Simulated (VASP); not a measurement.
Write the native input for VASP 6.6.1 that does the following.

- Task: single point
- Functional: PBEsol
- Potentials or basis: VASP PAW PBE potentials, release 64 (Mn_pv, S)
- Cutoff: 520 eV
- k mesh: 8 × 8 × 4
- Occupations: fermi-dirac, width 0.05 eV
- Spin: no spin polarisation
- Dipole correction: no
- Further INCAR settings: ALGO = Normal; EDIFF = 1e-06; NBANDS = 27

The structure of MnS lies in POSCAR:

```
MnS
1.0
    3.9535769233      0.0000000000      0.0000000000
   -1.9767884617      3.4238980514      0.0000000000
    0.0000000000      0.0000000000      6.3425288600
Mn S
2 2
Direct
    0.6666666667      0.3333333333      0.4988446700
    0.3333333333      0.6666666667      0.9988446700
    0.3333333333      0.6666666667      0.6261543000
    0.6666666667      0.3333333333      0.1261543000
```

The input as run:

INCAR

```
PREC = Accurate
ENCUT = 520
EDIFF = 1E-6
ISMEAR = -1
SIGMA = 0.05
LREAL = F
LASPH = T
NELM = 60
ALGO = Normal
ISIF = 2
LWAVE = F
LCHARG = F
GGA = PS
NBANDS = 27
```

KPOINTS

```
regular mesh
0
Gamma
  8 8 4
```

Potentials or basis: VASP PAW PBE potentials, release 64 (Mn_pv, S).

Command:

```bash
$ cat potpaw_PBE.64/Mn_pv/POTCAR potpaw_PBE.64/S/POTCAR > POTCAR
$ mpirun -np 1 vasp_std > vasp.out
```

Results of the run:

The pressure is -23.1 GPa. The largest force is 0.084 eV/Å. The band gap on the k mesh is zero (band 19 reaches 4.58 eV, above the bottom of band 20 at 3.68 eV).

Caveat: the PAW data sets were made with another functional, which shifts forces and pressure a little; the run has no spin polarisation; semilocal functionals often make such compounds metallic where correlation or magnetic order opens a gap, which also shifts bond lengths.

Wall time 84 s on 1 thread of Intel Xeon 8259CL, on a shared host, peak memory 0.22 GiB.
